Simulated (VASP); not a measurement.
# Si2Bi (P6_3/mmc) in VASP: a series of runs

The runs below take Si2Bi through single point, with PBE.

All numbers are computed with VASP 6.6.1; they aren't measurements. Logs are shortened: lines on timing, memory, paths and dates and some standing lists are left out, and cuts for length are marked.

**1. The cell of the first run**

The structure is hexagonal, space group P6_3/mmc (No. 194). Conventional cell: a = 4.695 Å, b = 4.695 Å, c = 6.354 Å, α = 90.00°, β = 90.00°, γ = 120.00°. Si (site symmetry -3m) has 8 Si at 3.14 to 3.18 Å and 6 Bi at 3.14 Å within 4.1 Å. Si (site symmetry -6m2) has 5 Bi at 2.71 to 3.18 Å and 6 Si at 3.14 Å within 3.6 Å. Bi (site symmetry -6m2) has 11 Si at 2.71 to 3.18 Å within 3.6 Å.

The cell was generated, and may not be a known phase.

**2. Single point, PBE**

INCAR

```
PREC = Accurate
ENCUT = 520
EDIFF = 1E-7
ISMEAR = 0
SIGMA = 0.1
LREAL = False
LASPH = True
NELM = 100
ALGO = Fast
ISIF = 2
LWAVE = False
LCHARG = False
GGA = PE
NBANDS = 32
```

KPOINTS

```
regular mesh
0
Gamma
  6 6 4
```

POSCAR

```
Si2Bi
1.0
    4.6954797500      0.0000000000      0.0000000000
   -2.3477398700      4.0664047400      0.0000000000
    0.0000000000      0.0000000000      6.3535289400
Si Bi
4 2
Direct
    0.0000000000      0.0000000000      0.0000000000
    0.0000000000      0.0000000000      0.5000000000
    0.6666666700      0.3333333300      0.2500000000
    0.3333333300      0.6666666700      0.7500000000
    0.6666666700      0.3333333300      0.7500000000
    0.3333333300      0.6666666700      0.2500000000
```

Potentials or basis: VASP PAW PBE potentials, release 64 (Si, Bi_d).

The run is started by

```console
$ cat potpaw_PBE.64/Si/POTCAR potpaw_PBE.64/Bi_d/POTCAR > POTCAR
$ mpirun -np 1 vasp_std > vasp.out
```

OUTCAR:

```text
PREC = Accurate
   ENCUT = 520
   EDIFF = 1E-7
   ISMEAR = 0
   LREAL = False
   LASPH = True
   NELM = 100
   ISIF = 2
   GGA = PE

 ion  position               nearest neighbor table
   1  0.000  0.000  0.000-   3 3.14   4 3.14   5 3.14   6 3.14   4 3.14   6 3.14   3 3.14   5 3.14
                             3 3.14   5 3.14   4 3.14   6 3.14
   2  0.000  0.000  0.500-   3 3.14   4 3.14   5 3.14   6 3.14   4 3.14   6 3.14   3 3.14   5 3.14
                             3 3.14   5 3.14   4 3.14   6 3.14
   3  0.667  0.333  0.250-   6 2.71   6 2.71   6 2.71   1 3.14   2 3.14   1 3.14   2 3.14   1 3.14
                             2 3.14   5 3.18   5 3.18
   4  0.333  0.667  0.750-   5 2.71   5 2.71   5 2.71   1 3.14   2 3.14   2 3.14   1 3.14   2 3.14
                             1 3.14   6 3.18   6 3.18
   5  0.667  0.333  0.750-   4 2.71   4 2.71   4 2.71   1 3.14   2 3.14   1 3.14   2 3.14   1 3.14
                             2 3.14   3 3.18   3 3.18
   6  0.333  0.667  0.250-   3 2.71   3 2.71   3 2.71   1 3.14   2 3.14   2 3.14   1 3.14   2 3.14
                             1 3.14   4 3.18   4 3.18

  LATTYP: Found a hexagonal cell.
 ALAT       =     4.6954797500
 C/A-ratio  =     1.3531160346

  Lattice vectors:

 A1 = (   4.6954797500,   0.0000000000,   0.0000000000)
 A2 = (  -2.3477398700,   4.0664047400,   0.0000000000)
 A3 = (   0.0000000000,   0.0000000000,   6.3535289400)

Analysis of symmetry for initial positions (statically):
=====================================================================
 Subroutine PRICEL returns:
 Original cell was already a primitive cell.

 Routine SETGRP: Setting up the symmetry group for a
 hexagonal supercell.

 Subroutine GETGRP returns: Found 24 space group operations
 (whereof 12 operations were pure point group operations)
 out of a pool of 24 trial point group operations.

The static configuration has the point symmetry D_3d.
 The point group associated with its full space group is D_6h.

Analysis of symmetry for dynamics (positions and initial velocities):
=====================================================================
 Subroutine PRICEL returns:
 Original cell was already a primitive cell.

 Routine SETGRP: Setting up the symmetry group for a
 hexagonal supercell.

 Subroutine GETGRP returns: Found 24 space group operations
 (whereof 12 operations were pure point group operations)
 out of a pool of 24 trial point group operations.

The dynamic configuration has the point symmetry D_3d.
 The point group associated with its full space group is D_6h.

 Subroutine INISYM returns: Found 24 space group operations
 (whereof 12 operations are pure point group operations),
 and found     1 'primitive' translations

----------------------------------------------------------------------------------------

                                     Primitive cell

  volume of cell :     121.3125

  direct lattice vectors                    reciprocal lattice vectors
     4.695479750  0.000000000  0.000000000     0.212970783  0.122958739  0.000000000
    -2.347739870  4.066404740  0.000000000     0.000000000  0.245917478  0.000000000
     0.000000000  0.000000000  6.353528940     0.000000000  0.000000000  0.157392846

  length of vectors
     4.695479750  4.695479742  6.353528940     0.245917478  0.245917478  0.157392846

  position of ions in fractional coordinates (direct lattice)
     0.000000000  0.000000000  0.000000000
     0.000000000  0.000000000  0.500000000
     0.666666670  0.333333330  0.250000000
     0.333333330  0.666666670  0.750000000
     0.666666670  0.333333330  0.750000000
     0.333333330  0.666666670  0.250000000

  ion indices of the primitive-cell ions
   primitive index   ion index
                 1           1
                 2           2
                 3           3
                 4           4
                 5           5
                 6           6

----------------------------------------------------------------------------------------

 KPOINTS: regular mesh

Automatic generation of k-mesh.
 Grid dimensions read from file:
 generate k-points for:    6    6    4

 Generating k-lattice:

  Cartesian coordinates                     Fractional coordinates (reciprocal lattice)
     0.035495131  0.020493123  0.000000000     0.166666667  0.000000000  0.000000000
     0.000000000  0.040986246  0.000000000     0.000000000  0.166666667  0.000000000
     0.000000000  0.000000000  0.039348211     0.000000000  0.000000000  0.250000000

  Length of vectors
     0.040986246  0.040986246  0.039348211

  Shift w.r.t. Gamma in fractional coordinates (k-lattice)
     0.000000000  0.000000000  0.000000000

 Subroutine IBZKPT returns following result:
 ===========================================

 Found     21 irreducible k-points:

 Following reciprocal coordinates:
            Coordinates               Weight
  0.000000  0.000000  0.000000      1.000000
  0.166667 -0.000000  0.000000      6.000000
  0.333333 -0.000000  0.000000      6.000000
  0.500000 -0.000000  0.000000      3.000000
  0.166667  0.166667  0.000000      6.000000
  0.333333  0.166667  0.000000     12.000000
[... 13 lines left out ...]
  0.333333  0.166667  0.500000     12.000000
  0.333333  0.333333  0.500000      2.000000
   k-points           NKPTS =     21   k-points in BZ     NKDIM =     21   number of bands    NBANDS=     32
   number of dos      NEDOS =    301   number of ions     NIONS =      6
   total plane-waves  NPLWV =  62208
   dimension x,y,z NGX =    36 NGY =   36 NGZ =   48
   dimension x,y,z NGXF=    72 NGYF=   72 NGZF=   96
   ions per type =               4   2
   NGX,Y,Z   is equivalent  to a cutoff of  12.75, 12.75, 12.56 a.u.
   NGXF,Y,Z  is equivalent  to a cutoff of  25.49, 25.49, 25.12 a.u.
 SYSTEM =  unknown system
   PREC   = accura    normal or accurate (medium, high low for compatibility)
   ISTART =      0    job   : 0-new  1-cont  2-samecut
   ICHARG =      2    charge: 1-file 2-atom 10-const
   ISPIN  =      1    spin polarized calculation?
   LNONCOLLINEAR =      F non collinear calculations
   LSORBIT =      F    spin-orbit coupling
   LASPH  =      T    aspherical Exc in radial PAW
   ENCUT  =  520.0 eV  38.22 Ry    6.18 a.u.   8.73  8.73 11.81*2*pi/ulx,y,z
   NELM   =    100;   NELMIN=  2; NELMDL= -5     # of ELM steps
   EDIFF  = 0.1E-06   stopping-criterion for ELM
   LREAL  =      F    real-space projection
   EDIFFG = 0.1E-05   stopping-criterion for IOM
   NSW    =      0    number of steps for IOM
   IBRION =     -1    ionic relax: 0-MD 1-quasi-New 2-CG
   NFREE  =      0    steps in history (QN), initial steepest desc. (CG)
   ISIF   =      2    stress and relaxation
   ISYM   =      2    0-nonsym 1-usesym 2-fastsym
   POTIM  = 0.5000    time-step for ionic-motion
   TEBEG  =    0.0;   TEEND  =   0.0 temperature during run
   PSTRESS=    0.0 pullay stress
   NELECT =      46.0000    total number of electrons
   NUPDOWN=      -1.0000    fix difference up-down
   EMIN   =  10.00;   EMAX   =-10.00  energy-range for DOS
   EFERMI =   0.00;   METHOD = LEGACY
   ISMEAR =     0;   SIGMA  =   0.10  broadening in eV -4-tet -1-fermi 0-gaus
   EFERMI_NEDOS =   21; number of points for ismear=-14 and -15
   IALGO  =     68    algorithm
   IMIX   =      4    mixing-type and parameters
     AMIX     =   0.40;   BMIX     =  1.00
     AMIX_MAG =   1.60;   BMIX_MAG =  1.00
  volume/ion in A,a.u.               =      20.22       136.44
  Fermi-wavevector in a.u.,A,eV,Ry     =   1.184929  2.239191 19.103344  1.404056
  Thomas-Fermi vector in A             =   2.321133
   LORBIT       =      0    0 simple, 1 ext, 2 COOP (PROOUT), +10 PAW based schemes
   GGA     = PE    functional components
   LHFCALC =     F    Hartree Fock is set to
   AEXX    =    0.0000 exact exchange contribution
   IVDW    =     0    specifies the selected vdW correction
   LEPSILON=     F    determine dielectric tensor
   LRPA    =     F    only Hartree local field effects (RPA)
 non-spin polarized calculation
 RMM-DIIS sequential band-by-band and
 Gauss-broadening in eV      SIGMA  =   0.10
  energy-cutoff  :      520.00
  volume of cell :      121.31
 maximum number of plane-waves:      3281
 NGX is ok and might be reduce to    36

 number of electron      46.0000022 magnetization

 Free energy of the ion-electron system (eV)
  ---------------------------------------------------
  ext. energy  EPLUGINS =         0.00000000
  ---------------------------------------------------
  free energy    TOTEN  =       -24.49378325 eV

  energy without entropy =      -24.48150278  energy(sigma->0) =      -24.48764302

 E-fermi :   8.8558     XC(G=0): -10.7643

 val. band max:        8.8370005536   @ k =   0.1667  -0.0000   0.2500
 cond. band min:       8.9244010028   @ k =   0.3333   0.3333   0.5000
 fundamental gap:      0.0874004492
 Fermi energy:         8.8557931851

 k-point     1 :       0.0000    0.0000    0.0000
  band No.  band energies     occupation
      1     -14.1309      2.00000
      2     -14.1309      2.00000
      3     -14.1288      2.00000
      4     -14.1288      2.00000
      5     -14.1250      2.00000
      6     -14.1074      2.00000
[... 24 lines left out ...]
     31      12.4299      0.00000
     32      12.4299      0.00000

 k-point     2 :       0.1667   -0.0000    0.0000
  band No.  band energies     occupation
      1     -14.1349      2.00000
      2     -14.1302      2.00000
      3     -14.1285      2.00000
      4     -14.1254      2.00000
      5     -14.1184      2.00000
      6     -14.1058      2.00000
[... 24 lines left out ...]
     31      13.1018      0.00000
     32      13.5285      0.00000
[... 628 lines left out ...]
     31      14.0573      0.00000
     32      14.0580      0.00000

 k-point    21 :       0.3333    0.3333    0.5000
  band No.  band energies     occupation
      1     -14.1269      2.00000
      2     -14.1269      2.00000
      3     -14.1229      2.00000
      4     -14.1229      2.00000
      5     -14.1114      2.00000
      6     -14.1114      2.00000
[... 24 lines left out ...]
     31      15.0844      0.00000
     32      15.0846      0.00000

------------------------ aborting loop because EDIFF is reached ----------------------------------------

  FORCE on cell =-STRESS in cart. coord.  units (eV):
  Direction    XX          YY          ZZ          XY          YZ          ZX
  --------------------------------------------------------------------------------------
  -------------------------------------------------------------------------------------
  Total        9.1721964      9.1721964     -0.2930113      0.0000000      0.0000000      0.0000000
  in kB      121.1374258    121.1374255     -3.8698073      0.0000001      0.0000000      0.0000000
  external PRESSURE =      79.4683480 kB  Pullay stress =       0.0000000 kB

 VOLUME and BASIS-vectors are now :
 -----------------------------------------------------------------------------
  energy-cutoff  :      520.00
  volume of cell :      121.31
      direct lattice vectors                 reciprocal lattice vectors
     4.695479750  0.000000000  0.000000000     0.212970783  0.122958739  0.000000000
    -2.347739870  4.066404740  0.000000000     0.000000000  0.245917478  0.000000000
     0.000000000  0.000000000  6.353528940     0.000000000  0.000000000  0.157392846

 POSITION                                       TOTAL-FORCE (eV/Angst)
 -----------------------------------------------------------------------------------
      0.00000      0.00000      0.00000         0.000000      0.000000      0.000000
      0.00000      0.00000      3.17676         0.000000      0.000000      0.000000
      2.34774      1.35547      1.58838         0.000000     -0.000000      0.000000
     -0.00000      2.71094      4.76515         0.000000      0.000000      0.000000
      2.34774      1.35547      4.76515         0.000000     -0.000000      0.000000
     -0.00000      2.71094      1.58838        -0.000000      0.000000      0.000000
 -----------------------------------------------------------------------------------
    total drift:                               -0.000005      0.000003     -0.000000

  FREE ENERGIE OF THE ION-ELECTRON SYSTEM (eV)
  ---------------------------------------------------
  free  energy   TOTEN  =       -24.4937832509 eV

  energy  without entropy=      -24.4815027846  energy(sigma->0) =      -24.48764302
```

Wall time 3 min (1 thread of Oxide Virtual Turin-like, shared host); peak memory 0.23 GiB.

What came out:

| Quantity | Value |
| --- | --- |
| Free energy | -24.4938 eV |
| Pressure | 7.9 GPa |
| Band gap on the k mesh | zero (bands 23 and 24 overlap by 3.51 eV) |

Stress tensor (GPa, compression positive):
```
12.11  0.00  0.00
 0.00 12.11  0.00
 0.00  0.00 -0.39
```

Caveat: the stress differs along the axes, from -0 to 12 GPa; spin-orbit coupling is left out, which moves the levels of the heavy elements.

**3. Single point, PBE**

This run uses another cell than the first one, of 21.86 Å³/atom.

INCAR

```
SYSTEM = Si2Bi
PREC = Accurate
ENCUT = 520
EDIFF = 1E-7
ISMEAR = 0
SIGMA = 0.1
LREAL = .False.
LASPH = .True.
NELM = 100
ALGO = Normal
ISIF = 2
LWAVE = .False.
LCHARG = .False.
GGA = PE
NBANDS = 32
```

KPOINTS

```
regular mesh
0
Gamma
  6 6 4
  0 0 0
```

POSCAR

```
Si2Bi
1.0
    5.0252898719     -0.0000000031      0.0000000000
   -2.5126449333      4.3520286920      0.0000000000
    0.0000000000      0.0000000000      5.9968554093
Si Bi
4 2
Direct
    0.0000000000      0.0000000000      0.0000000000
    0.0000000000      0.0000000000      0.5000000000
    0.6666666667      0.3333333333      0.2500000000
    0.3333333333      0.6666666667      0.7500000000
    0.6666666667      0.3333333333      0.7500000000
    0.3333333333      0.6666666667      0.2500000000
```

Potentials or basis: VASP PAW PBE potentials, release 64 (Si, Bi_d).

The run is started by

```console
$ cat potpaw_PBE.64/Si/POTCAR potpaw_PBE.64/Bi_d/POTCAR > POTCAR
$ mpirun -np 1 vasp_std > vasp.out
```

It took 2.2 min on 1 thread of Oxide Virtual Turin-like, shared host; peak memory 0.25 GiB.

It converged, with:

| Property | Result |
| --- | --- |
| Free energy | -25.2168 eV |
| Pressure | -0.1 GPa |
| Band gap on the k mesh | zero (bands 23 and 24 overlap by 3.55 eV) |

Levels at points of the mesh, in eV from the Fermi level:
| k point | band 20 | band 21 | band 22 | band 23 | band 24 | band 25 | band 26 | band 27 |
| --- | --- | --- | --- | --- | --- | --- | --- | --- |
| (0.00, 0.00, 0.00) | -3.12 | -1.90 | -1.50 | -1.21 | -1.18 | -1.18 | 0.36 | 0.36 |
| (0.50, 0.00, 0.00) | -2.54 | -2.38 | -0.26 | 0.40 | 0.55 | 2.10 | 2.31 | 2.91 |
| (0.00, 0.00, 0.50) | -2.85 | -2.13 | -2.13 | -2.00 | -2.00 | -2.00 | -2.00 | 2.79 |
| (0.50, 0.00, 0.50) | -1.16 | -0.80 | -0.80 | 1.55 | 1.55 | 1.73 | 1.73 | 1.97 |

Caveat: spin-orbit coupling is left out, which moves the levels of the heavy elements.

The gap in the log of VASP goes by the Fermi energy; the results here count the filled bands.